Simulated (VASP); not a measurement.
# WSe2 in VASP: single point with PBEsol+D3(BJ)

Aim: the single point of WSe2 with PBEsol+D3(BJ).

Program: VASP 6.6.1. These are calculated values, not measurements. Logs are shortened: lines on timing, memory, paths and dates and some standing lists are left out, and cuts for length are marked.

## (1) The cell of the first run

The cell holds a slab with vacuum, 3 atoms: a = 3.208 Å, b = 3.208 Å, c = 24.760 Å, α = 90.00°, β = 90.00°, γ = 120.00°.

## (2) Single point, PBEsol+D3(BJ)

INCAR reads:

```
ALGO     = Normal         # electronic algorithm
DIPOL    = 0.5 0.5 0.379
EDIFF    = 1E-6           # SCF threshold, eV
ENCUT    = 400            # plane-wave cutoff, eV
GGA      = PS             # functional
GGA_COMPAT= False        
IDIPOL   = 3            
ISIF     = 2              # what is computed and relaxed
ISMEAR   = 0              # smearing method
IVDW     = 12             # dispersion correction
LASPH    = True           # aspherical terms in the spheres
LCHARG   = True           # write CHGCAR
LDIPOL   = True         
LELF     = True           # ELF
LREAL    = False          # projectors in reciprocal space
LVACPOTAV= True         
LVHAR    = True         
LWAVE    = False          # write WAVECAR
NBANDS   = 20             # bands
NELM     = 120            # most SCF steps
NELMDL   = -8           
PREC     = Accurate       # precision mode
SIGMA    = 0.04           # smearing width, eV
```

KPOINTS reads:

```
k-points
0
Gamma
  12 12 1
```

POSCAR reads:

```
WSe2
1.0
    3.2080257679      0.0000000000      0.0000000000
   -1.6040128840      2.7782318110      0.0000000000
    0.0000000000      0.0000000000     24.7600000000
Se W
2 1
Direct
    0.6666666667      0.3333333333      0.3107997704
    0.6666666667      0.3333333333      0.4473587811
    0.3333333333      0.6666666667      0.3792005133
```

Potentials or basis: VASP PAW PBE potentials, release 64 (Se, W_sv).

Started as:

```
> cat potpaw_PBE.64/Se/POTCAR potpaw_PBE.64/W_sv/POTCAR > POTCAR
> mpirun -np 1 vasp_std > vasp.out
```

OUTCAR:

```text
EDIFF = 1E-6
   ENCUT = 400
   GGA = PS
   ISIF = 2
   ISMEAR = 0
   IVDW = 12
   LASPH = True
   LREAL = False
   NELM = 120
   NELMDL = -8
   PREC = Accurate
 IVDW          = 12

 ion  position               nearest neighbor table
   1  0.667  0.333  0.311-   3 2.51   3 2.51   3 2.51
   2  0.667  0.333  0.447-   3 2.51   3 2.51   3 2.51
   3  0.333  0.667  0.379-   2 2.51   2 2.51   2 2.51   1 2.51   1 2.51   1 2.51

  LATTYP: Found a hexagonal cell.
 ALAT       =     3.2080257679
 C/A-ratio  =     7.7181424937

  Lattice vectors:

 A1 = (   3.2080257679,   0.0000000000,   0.0000000000)
 A2 = (  -1.6040128840,   2.7782318110,   0.0000000000)
 A3 = (   0.0000000000,   0.0000000000,  24.7600000000)

Analysis of symmetry for initial positions (statically):
=====================================================================
 Subroutine PRICEL returns:
 Original cell was already a primitive cell.

 Routine SETGRP: Setting up the symmetry group for a
 hexagonal supercell.

 Subroutine GETGRP returns: Found  6 space group operations
 (whereof  6 operations were pure point group operations)
 out of a pool of 24 trial point group operations.

The static configuration has the point symmetry C_3v.

Analysis of symmetry for dynamics (positions and initial velocities):
=====================================================================
 Subroutine PRICEL returns:
 Original cell was already a primitive cell.

 Routine SETGRP: Setting up the symmetry group for a
 hexagonal supercell.

 Subroutine GETGRP returns: Found  6 space group operations
 (whereof  6 operations were pure point group operations)
 out of a pool of 24 trial point group operations.

The dynamic configuration has the point symmetry C_3v.

 Subroutine INISYM returns: Found  6 space group operations
 (whereof  6 operations are pure point group operations),
 and found     1 'primitive' translations

----------------------------------------------------------------------------------------

                                     Primitive cell

  volume of cell :     220.6769

  direct lattice vectors                    reciprocal lattice vectors
     3.208025768  0.000000000  0.000000000     0.311718194  0.179970583  0.000000000
    -1.604012884  2.778231811  0.000000000     0.000000000  0.359941167  0.000000000
     0.000000000  0.000000000 24.760000000     0.000000000  0.000000000  0.040387722

  length of vectors
     3.208025768  3.208025768 24.760000000     0.359941167  0.359941167  0.040387722

[... 81 lines left out ...]
   NFREE  =      0    steps in history (QN), initial steepest desc. (CG)
   ISIF   =      2    stress and relaxation
   ISYM   =      2    0-nonsym 1-usesym 2-fastsym
   POTIM  = 0.5000    time-step for ionic-motion
   TEBEG  =    0.0;   TEEND  =   0.0 temperature during run
   PSTRESS=    0.0 pullay stress
   NELECT =      26.0000    total number of electrons
   NUPDOWN=      -1.0000    fix difference up-down
   EMIN   =  10.00;   EMAX   =-10.00  energy-range for DOS
   EFERMI =   0.00;   METHOD = LEGACY
   ISMEAR =     0;   SIGMA  =   0.04  broadening in eV -4-tet -1-fermi 0-gaus
   EFERMI_NEDOS =   21; number of points for ismear=-14 and -15
   IALGO  =     38    algorithm
   IMIX   =      4    mixing-type and parameters
     AMIX     =   0.40;   BMIX     =  1.00
     AMIX_MAG =   1.60;   BMIX_MAG =  1.00
  volume/ion in A,a.u.               =      73.56       496.40
  Fermi-wavevector in a.u.,A,eV,Ry     =   0.802565  1.516628  8.763659  0.644111
  Thomas-Fermi vector in A             =   1.910267
   LORBIT       =      0    0 simple, 1 ext, 2 COOP (PROOUT), +10 PAW based schemes
   GGA     = PS    functional components
   LHFCALC =     F    Hartree Fock is set to
   AEXX    =    0.0000 exact exchange contribution
   IVDW    =    12    specifies the selected vdW correction
   LEPSILON=     F    determine dielectric tensor
   LRPA    =     F    only Hartree local field effects (RPA)
 non-spin polarized calculation
 Gauss-broadening in eV      SIGMA  =   0.04
  energy-cutoff  :      400.00
  volume of cell :      220.68
 maximum number of plane-waves:      4032
 NGX is ok and might be reduce to    24
   NGX = 11   NGY = 11   NGZ = 81

 dipolmoment           0.000000      0.000000     -0.000001 electrons x Angstroem

 number of electron      26.0000002 magnetization

 dipolmoment           0.000000      0.000000      0.000278 electrons x Angstroem

 Free energy of the ion-electron system (eV)
  ---------------------------------------------------
  ext. energy  EPLUGINS =         0.00000000
  ---------------------------------------------------
  free energy    TOTEN  =       -23.19623616 eV

  energy without entropy =      -23.19623616  energy(sigma->0) =      -23.19623616

 E-fermi :  -1.8584     XC(G=0):  -3.3432

 val. band max:       -2.0757211135   @ k =   0.3333   0.3333   0.0000
 cond. band min:      -0.4744928608   @ k =   0.1667   0.1667   0.0000
 fundamental gap:      1.6012282527
 Fermi energy:        -1.8583768404

 k-point     1 :       0.0000    0.0000    0.0000
  band No.  band energies     occupation
      1     -75.9396      2.00000
      2     -40.2552      2.00000
      3     -40.0362      2.00000
      4     -40.0362      2.00000
      5     -17.1833      2.00000
      6     -15.8887      2.00000
[... 426 lines left out ...]
     19       4.6643      0.00000
     20       6.6558      0.00000

------------------------ aborting loop because EDIFF is reached ----------------------------------------

 Edisp (eV)   -0.89317

 E8    (eV) :    -0.6228

  FORCE on cell =-STRESS in cart. coord.  units (eV):
  Direction    XX          YY          ZZ          XY          YZ          ZX
  --------------------------------------------------------------------------------------
  -------------------------------------------------------------------------------------
  Total       1.11752     1.11752     0.36923    -0.00000     0.00000    -0.00000
  in kB       8.11349     8.11349     2.68069    -0.00000     0.00000    -0.00000
  external pressure =        6.30 kB  Pullay stress =        0.00 kB

 VOLUME and BASIS-vectors are now :
 -----------------------------------------------------------------------------
  energy-cutoff  :      400.00
  volume of cell :      220.68
      direct lattice vectors                 reciprocal lattice vectors
     3.208025768  0.000000000  0.000000000     0.311718194  0.179970583  0.000000000
    -1.604012884  2.778231811  0.000000000     0.000000000  0.359941167  0.000000000
     0.000000000  0.000000000 24.760000000     0.000000000  0.000000000  0.040387722

 POSITION                                       TOTAL-FORCE (eV/Angst)
 -----------------------------------------------------------------------------------
      1.60401      0.92608      7.69540        -0.000000     -0.000000     -0.071559
      1.60401      0.92608     11.07660        -0.000000     -0.000000      0.165731
     -0.00000      1.85215      9.38900         0.000000      0.000000     -0.094172
 -----------------------------------------------------------------------------------
    total drift:                                0.000000     -0.000000     -0.000333

  FREE ENERGIE OF THE ION-ELECTRON SYSTEM (eV)
  ---------------------------------------------------
  free  energy   TOTEN  =       -24.0894055387 eV

  energy  without entropy=      -24.0894055387  energy(sigma->0) =      -24.08940554

 vacuum level on the upper side and lower side of the slab         3.007         3.001
```

stdout:

```text
POSCAR found type information on POSCAR SeW
 POSCAR found :  2 types and       3 ions
 scaLAPACK will be used
 -----------------------------------------------------------------------------
|                                                                             |
[... 23 lines left out ...]
|     field-free region was found. Please increase the size of  your cell     |
|     in the dimension of the dipole correction to obtain accurate            |
|     workfunction values.                                                    |
|                                                                             |
 -----------------------------------------------------------------------------
```

Run time: 90 s. Hardware: 1 thread of Intel Xeon 8481C, shared host; peak memory 0.32 GiB.

Results:

| Quantity | Value |
| --- | --- |
| Free energy | -24.0894 eV |
| Largest force | 0.166 eV/Å |
| Band gap on the k mesh | 1.60 eV (least direct gap 1.95 eV) |
| Dispersion energy per atom | -0.298 eV |

Forces in eV/Å, atoms in the order of the input:
```
Se   0.000  0.000 -0.072
Se   0.000  0.000  0.166
W    0.000  0.000 -0.094
```

Caveat: the PAW data sets were made with another functional, which shifts forces and pressure a little; spin-orbit coupling is left out, which moves the levels of the heavy elements.
